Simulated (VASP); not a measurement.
# Os (Fm-3m) in VASP: notebook, part 2 of 2

VASP 6.6.1. Earlier steps stand in the parts before.

## Step 4: Relaxation of cell and atoms, PBE

File INCAR:

```
SYSTEM = Os
PREC = Accurate
ENCUT = 600
EDIFF = 1E-6
ISMEAR = 0
SIGMA = 0.1
LREAL = .FALSE.
LASPH = .TRUE.
NELM = 60
ALGO = Fast
ISIF = 3
LWAVE = .FALSE.
LCHARG = .FALSE.
GGA = PE
IBRION = 2
NSW = 80
EDIFFG = -0.05
```

File KPOINTS:

```
regular mesh
0
G
  8 8 8
  0 0 0
```

File POSCAR:

```
Os
1.0
    0.0000000000      1.9632567259      1.9632567259
    1.9632567259      0.0000000000      1.9632567259
    1.9632567259      1.9632567259      0.0000000000
Os
1
Direct
    0.0000000000      0.0000000000      0.0000000000
```

Potentials or basis: VASP PAW PBE potentials, release 64 (Os).

The run is started by

```bash
> cat potpaw_PBE.64/Os/POTCAR > POTCAR
> mpirun -np 1 vasp_std > vasp.out
```

OUTCAR:

```text
SYSTEM = Os
   PREC = Accurate
   ENCUT = 600
   EDIFF = 1E-6
   ISMEAR = 0
   LREAL = .FALSE.
   LASPH = .TRUE.
   NELM = 60
   ISIF = 3
   GGA = PE
   IBRION = 2
   NSW = 80
   EDIFFG = -0.05

 ion  position               nearest neighbor table
   1  0.000  0.000  0.000-

  LATTYP: Found a face centered cubic cell.
 ALAT       =     3.9265134518

  Lattice vectors:

 A1 = (   0.0000000000,   1.9632567259,   1.9632567259)
 A2 = (   1.9632567259,   0.0000000000,   1.9632567259)
 A3 = (   1.9632567259,   1.9632567259,   0.0000000000)

Analysis of symmetry for initial positions (statically):
=====================================================================
 Subroutine PRICEL returns:
 Original cell was already a primitive cell.

 Routine SETGRP: Setting up the symmetry group for a
 face centered cubic supercell.

 Subroutine GETGRP returns: Found 48 space group operations
 (whereof 48 operations were pure point group operations)
 out of a pool of 48 trial point group operations.

The static configuration has the point symmetry O_h .

Analysis of symmetry for dynamics (positions and initial velocities):
=====================================================================
 Subroutine PRICEL returns:
 Original cell was already a primitive cell.

 Routine SETGRP: Setting up the symmetry group for a
 face centered cubic supercell.

 Subroutine GETGRP returns: Found 48 space group operations
 (whereof 48 operations were pure point group operations)
 out of a pool of 48 trial point group operations.

The dynamic configuration has the point symmetry O_h .

 Subroutine INISYM returns: Found 48 space group operations
 (whereof 48 operations are pure point group operations),
 and found     1 'primitive' translations

----------------------------------------------------------------------------------------

                                     Primitive cell

  volume of cell :      15.1343

  direct lattice vectors                    reciprocal lattice vectors
     0.000000000  1.963256726  1.963256726    -0.254678868  0.254678868  0.254678868
     1.963256726  0.000000000  1.963256726     0.254678868 -0.254678868  0.254678868
     1.963256726  1.963256726  0.000000000     0.254678868  0.254678868 -0.254678868

  length of vectors
     2.776464288  2.776464288  2.776464288     0.441116739  0.441116739  0.441116739

  position of ions in fractional coordinates (direct lattice)
     0.000000000  0.000000000  0.000000000

  ion indices of the primitive-cell ions
   primitive index   ion index
                 1           1

----------------------------------------------------------------------------------------

 KPOINTS: regular mesh

Automatic generation of k-mesh.
 Grid dimensions read from file:
 generate k-points for:    8    8    8

 Generating k-lattice:

  Cartesian coordinates                     Fractional coordinates (reciprocal lattice)
    -0.031834858  0.031834858  0.031834858     0.125000000  0.000000000  0.000000000
     0.031834858 -0.031834858  0.031834858     0.000000000  0.125000000  0.000000000
     0.031834858  0.031834858 -0.031834858     0.000000000  0.000000000  0.125000000

  Length of vectors
     0.055139592  0.055139592  0.055139592

  Shift w.r.t. Gamma in fractional coordinates (k-lattice)
     0.000000000  0.000000000  0.000000000

 Subroutine IBZKPT returns following result:
 ===========================================

 Found     29 irreducible k-points:

 Following reciprocal coordinates:
            Coordinates               Weight
  0.000000  0.000000  0.000000      1.000000
  0.125000  0.000000  0.000000      8.000000
  0.250000  0.000000  0.000000      8.000000
  0.375000  0.000000  0.000000      8.000000
  0.500000  0.000000  0.000000      4.000000
  0.125000  0.125000  0.000000      6.000000
[... 16 lines left out ...]
  0.500000  0.250000  0.125000     48.000000
 -0.375000  0.250000  0.125000     24.000000
 [... further k-points ...]
   k-points           NKPTS =     29   k-points in BZ     NKDIM =     29   number of bands    NBANDS=      8
   number of dos      NEDOS =    301   number of ions     NIONS =      1
   total plane-waves  NPLWV =  13824
   dimension x,y,z NGX =    24 NGY =   24 NGZ =   24
   dimension x,y,z NGXF=    48 NGYF=   48 NGZF=   48
   ions per type =               1
   NGX,Y,Z   is equivalent  to a cutoff of  14.37, 14.37, 14.37 a.u.
   NGXF,Y,Z  is equivalent  to a cutoff of  28.74, 28.74, 28.74 a.u.
 SYSTEM =  Os
   PREC   = accura    normal or accurate (medium, high low for compatibility)
   ISTART =      0    job   : 0-new  1-cont  2-samecut
   ICHARG =      2    charge: 1-file 2-atom 10-const
   ISPIN  =      1    spin polarized calculation?
   LNONCOLLINEAR =      F non collinear calculations
   LSORBIT =      F    spin-orbit coupling
   LASPH  =      T    aspherical Exc in radial PAW
   ENCUT  =  600.0 eV  44.10 Ry    6.64 a.u.   5.55  5.55  5.55*2*pi/ulx,y,z
   NELM   =     60;   NELMIN=  2; NELMDL= -5     # of ELM steps
   EDIFF  = 0.1E-05   stopping-criterion for ELM
   LREAL  =      F    real-space projection
   EDIFFG = -.5E-01   stopping-criterion for IOM
   NSW    =     80    number of steps for IOM
   IBRION =      2    ionic relax: 0-MD 1-quasi-New 2-CG
   NFREE  =      1    steps in history (QN), initial steepest desc. (CG)
   ISIF   =      3    stress and relaxation
   ISYM   =      2    0-nonsym 1-usesym 2-fastsym
   POTIM  = 0.5000    time-step for ionic-motion
   TEBEG  =    0.0;   TEEND  =   0.0 temperature during run
   PSTRESS=    0.0 pullay stress
   NELECT =       8.0000    total number of electrons
   NUPDOWN=      -1.0000    fix difference up-down
   EMIN   =  10.00;   EMAX   =-10.00  energy-range for DOS
   EFERMI =   0.00;   METHOD = LEGACY
   ISMEAR =     0;   SIGMA  =   0.10  broadening in eV -4-tet -1-fermi 0-gaus
   EFERMI_NEDOS =   21; number of points for ismear=-14 and -15
   IALGO  =     68    algorithm
   IMIX   =      4    mixing-type and parameters
     AMIX     =   0.40;   BMIX     =  1.00
     AMIX_MAG =   1.60;   BMIX_MAG =  1.00
  volume/ion in A,a.u.               =      15.13       102.13
  Fermi-wavevector in a.u.,A,eV,Ry     =   1.323684  2.501401 23.839312  1.752140
  Thomas-Fermi vector in A             =   2.453274
   LORBIT       =      0    0 simple, 1 ext, 2 COOP (PROOUT), +10 PAW based schemes
   GGA     = PE    functional components
   LHFCALC =     F    Hartree Fock is set to
   AEXX    =    0.0000 exact exchange contribution
   IVDW    =     0    specifies the selected vdW correction
   LEPSILON=     F    determine dielectric tensor
   LRPA    =     F    only Hartree local field effects (RPA)
 conjugate gradient relaxation of ions
 non-spin polarized calculation
 RMM-DIIS sequential band-by-band and
 Gauss-broadening in eV      SIGMA  =   0.10
  energy-cutoff  :      600.00
  volume of cell :       15.13
 maximum number of plane-waves:       531
 NGX is ok and might be reduce to    24

--------------------------------------- Ionic step        1  -------------------------------------------

 number of electron       8.0000001 magnetization

 Free energy of the ion-electron system (eV)
  ---------------------------------------------------
  ext. energy  EPLUGINS =         0.00000000
  ---------------------------------------------------
  free energy    TOTEN  =       -11.07706926 eV

  energy without entropy =      -11.06862761  energy(sigma->0) =      -11.07284844

------------------------ aborting loop because EDIFF is reached ----------------------------------------

  FORCE on cell =-STRESS in cart. coord.  units (eV):
  Direction    XX          YY          ZZ          XY          YZ          ZX
  --------------------------------------------------------------------------------------
  -------------------------------------------------------------------------------------
  Total       -1.7903577     -1.7903577     -1.7903577      0.0000000      0.0000000      0.0000000
  in kB     -189.5348632   -189.5348632   -189.5348632      0.0000000      0.0000000      0.0000000
  external PRESSURE =    -189.5348632 kB  Pullay stress =       0.0000000 kB
[... 22 lines left out ...]
--------------------------------------- Ionic step        2  -------------------------------------------

 number of electron       8.0000000 magnetization

 E-fermi :  12.2562     XC(G=0): -15.1856

 val. band max:       12.1779207464   @ k =   0.5000   0.3750   0.0000
 cond. band min:      12.2562706837   @ k =  -0.2500   0.2500   0.0000
 fundamental gap:      0.0783499373
 Fermi energy:        12.2562181071

 k-point     1 :       0.0000    0.0000    0.0000
  band No.  band energies     occupation
      1      -0.0806      2.00000
      2       8.5458      2.00000
      3       8.5458      2.00000
      4       8.5458      2.00000
      5      12.6486      0.00000
      6      12.6486      0.00000
      7      26.5024      0.00000
      8      33.5341      0.00000
[... 357 lines left out ...]
--------------------------------------- Ionic step        5  -------------------------------------------

 number of electron       8.0000000 magnetization

 Free energy of the ion-electron system (eV)
  ---------------------------------------------------
  ext. energy  EPLUGINS =         0.00000000
  ---------------------------------------------------
  free energy    TOTEN  =       -11.12740423 eV

  energy without entropy =      -11.11932200  energy(sigma->0) =      -11.12336311

 E-fermi :   8.7878     XC(G=0): -13.9181

 val. band max:        8.7705301073   @ k =   0.5000   0.0000   0.0000
 cond. band min:       8.8247167313   @ k =  -0.2500   0.2500   0.0000
 fundamental gap:      0.0541866240
 Fermi energy:         8.7877923340

 k-point     1 :       0.0000    0.0000    0.0000
  band No.  band energies     occupation
      1      -1.6205      2.00000
      2       6.0883      2.00000
      3       6.0883      2.00000
      4       6.0883      2.00000
      5       9.0183      0.00112
      6       9.0183      0.00112
      7      23.2699      0.00000
      8      28.9234      0.00000
[... 281 lines left out ...]
  FREE ENERGIE OF THE ION-ELECTRON SYSTEM (eV)
  ---------------------------------------------------
  free  energy   TOTEN  =       -11.1274042273 eV

  energy  without entropy=      -11.1193219985  energy(sigma->0) =      -11.12336311

 reached required accuracy - stopping structural energy minimisation
```

OSZICAR:

```text
N       E                     dE             d eps       ncg     rms          rms(c)
DAV:   1     0.362114243636E+02    0.36211E+02   -0.44888E+03   472   0.102E+03
DAV:   2    -0.108863314169E+02   -0.47098E+02   -0.45205E+02   496   0.230E+02
DAV:   3    -0.118313306291E+02   -0.94500E+00   -0.94322E+00   608   0.321E+01
DAV:   4    -0.118336365249E+02   -0.23059E-02   -0.23058E-02   632   0.175E+00
[... 44 lines left out ...]
       N       E                     dE             d eps       ncg     rms          rms(c)
DAV:   1    -0.111274632222E+02   -0.99055E-04   -0.16438E-03   480   0.360E-01    0.953E-02
RMM:   2    -0.111274097828E+02    0.53439E-04   -0.41416E-05   464   0.724E-02    0.270E-02
RMM:   3    -0.111274037350E+02    0.60478E-05   -0.27965E-05   460   0.419E-02    0.419E-03
RMM:   4    -0.111274042273E+02   -0.49226E-06   -0.16110E-06   277   0.205E-02
   5 F= -.11127404E+02 E0= -.11123363E+02  d E =-.503350E-01
```

It took 18 s on 1 thread of Intel Xeon Platinum 8259CL at 2.50GHz (Skylake/Cascade Lake), shared host; peak memory 0.15 GiB.

What came out:

| Quantity | Value |
| --- | --- |
| Free energy | -11.1274 eV |
| Relaxed volume | 14.33 Å³/atom |
| Relaxed cell | a = 2.727 Å, b = 2.727 Å, c = 2.727 Å, α = 60.00°, β = 60.00°, γ = 60.00° |
| Space group after relaxing (to 0.1 Å) | Fm-3m (No. 225) |
| Pressure after relaxing | 0.0 GPa |
| Band gap on the k mesh | zero (bands 4 and 5 overlap by 3.21 eV) |

Final structure:
```xyz
1
Lattice="0.0000 1.9280 1.9280 1.9280 0.0000 1.9280 1.9280 1.9280 0.0000" Properties=species:S:1:pos:R:3 pbc="T T T"
Os    0.0000    0.0000    0.0000
```

Levels at points of the mesh, in eV from the Fermi level:
```csv
k point,band 1,band 2,band 3,band 4,band 5,band 6,band 7,band 8
"(0.00, 0.00, 0.00)",-10.41,-2.70,-2.70,-2.70,0.23,0.23,14.48,20.14
"(0.50, 0.00, 0.00)",-7.28,-2.86,-2.86,-0.02,2.56,2.56,8.91,14.00
"(0.50, 0.50, 0.00)",-7.17,-6.45,2.51,2.51,3.23,3.23,12.11,12.33
```

Caveat: spin-orbit coupling is left out, which moves the levels of the heavy elements.

## Step 5: Single point, PBE

This run uses another cell than the first one, of 14.33 Å³/atom.

File INCAR:

```
SYSTEM = Os
  PREC = Accurate
  ENCUT = 520
  EDIFF = 1E-6
  ISMEAR = 0
  SIGMA = 0.1
  LREAL = .False.
  LASPH = .True.
  NELM = 80
  ALGO = Fast
  ISIF = 2
  LWAVE = .False.
  LCHARG = .False.
  GGA = PE
  NBANDS = 10
```

File KPOINTS:

```
regular mesh
0
Gamma
  18 18 18
  0 0 0
```

File POSCAR:

```
Os
1.0
    0.0000000000      1.9279251821      1.9279251821
    1.9279251821      0.0000000000      1.9279251821
    1.9279251821      1.9279251821      0.0000000000
Os
1
Direct
    0.0000000000      0.0000000000      0.0000000000
```

The run is started by

```bash
> cat potpaw_PBE.64/Os/POTCAR > POTCAR
> mpirun -np 1 vasp_std > vasp.out
```

Run time: 18 s. Hardware: 1 thread of Intel Xeon Platinum 8259CL at 2.50GHz (Skylake/Cascade Lake), shared host; peak memory 0.15 GiB.

The run converged. Its results:

| Property | Result |
| --- | --- |
| Free energy | -11.1153 eV |
| Pressure | -0.1 GPa |
| Band gap on the k mesh | zero (bands 4 and 5 overlap by 3.68 eV) |

Levels at points of the mesh, in eV from the Fermi level:
```
           k point  band 1  band 2  band 3  band 4  band 5  band 6  band 7  band 8  band 9
(0.00, 0.00, 0.00)  -10.57   -2.86   -2.86   -2.86    0.08    0.08   14.30   19.98   19.98
(0.50, 0.00, 0.00)   -7.45   -3.01   -3.01   -0.18    2.41    2.41    8.75   13.83   20.19
(0.50, 0.50, 0.00)   -7.32   -6.62    2.34    2.36    3.07    3.07   11.95   12.17   12.17
```

Caveat: spin-orbit coupling is left out, which moves the levels of the heavy elements.

## Step 6: Relaxation of cell and atoms, PBE

This run uses another cell than the first one, of 14.33 Å³/atom.

File INCAR:

```
SYSTEM = Os
PREC = Accurate ; ENCUT = 600
EDIFF = 1E-6 ; ISMEAR = 0
SIGMA = 0.1 ; LREAL = .FALSE.
LASPH = .TRUE. ; NELM = 100
ALGO = Normal ; ISIF = 3
LWAVE = .FALSE. ; LCHARG = .FALSE.
GGA = PE ; IBRION = 2
NSW = 80 ; EDIFFG = -0.01
```

File KPOINTS:

```
Automatic mesh
0
G
  18 18 18
  0 0 0
```

POSCAR is that of step 5.

Potentials or basis: VASP PAW PBE potentials, release 64 (Os).

The run is started by

```bash
> cat potpaw_PBE.64/Os/POTCAR > POTCAR
> mpirun -np 1 vasp_std > vasp.out
```

It took 15 s on 1 thread of Intel Xeon Platinum 8259CL at 2.50GHz (Skylake/Cascade Lake), shared host; peak memory 0.16 GiB.

The run converged. Its results:

```
Free energy             : -11.1162 eV
Pressure after relaxing : 0.0 GPa
Band gap on the k mesh  : zero (bands 4 and 5 overlap by 3.68 eV)
```

Final structure:
```yaml
crystal:
  lattice:
    - [0.00000, 1.92793, 1.92793]
    - [1.92793, 0.00000, 1.92793]
    - [1.92793, 1.92793, 0.00000]
  atoms:
    - { symbol: Os, position: [0.00000, 0.00000, 0.00000] }
```

Levels at points of the mesh, in eV from the Fermi level:
```tsv
k point	band 2	band 3	band 4	band 5	band 6	band 7
(0.00, 0.00, 0.00)	-2.86	-2.86	-2.86	0.08	0.08	14.30
(0.50, 0.00, 0.00)	-3.01	-3.01	-0.18	2.41	2.41	8.75
(0.50, 0.50, 0.00)	-6.62	2.34	2.37	3.07	3.07	11.95
```

Caveat: spin-orbit coupling is left out, which moves the levels of the heavy elements.

## Step 7: The runs side by side

```tsv
task	cell	k mesh	cutoff (eV)	gap on the mesh (eV)	pressure (GPa)	relaxed volume (Å³/atom)
single point	a = 2.776 Å, angles 60.0°, 1 atom	8 × 8 × 8	520	none	-19.1	-
single point	a = 2.726 Å, angles 60.0°, 1 atom	8 × 8 × 8	520	none	-0.1	-
relaxation of cell and atoms	relaxed from a = 2.776 Å, angles 60.0°, 1 atom	8 × 8 × 8	600	none	0.0	14.33
single point	a = 2.726 Å, angles 60.0°, 1 atom	18 × 18 × 18	520	none	-0.1	-
relaxation of cell and atoms	relaxed from a = 2.726 Å, angles 60.0°, 1 atom	18 × 18 × 18	600	none	0.0	14.33
```

Alike in all rows: level PBE; potentials or basis VASP PAW PBE potentials, release 64 (Os); no spin polarisation; smearing gaussian 0.1 eV.

Caveats: spin-orbit coupling is left out, which moves the levels of the heavy elements; the cell stands under tension (at least some runs).

Total energies depend on the potentials used, so only differences within one code and one set of settings carry meaning.

The gap in the log of VASP goes by the Fermi energy; the results here count the filled bands.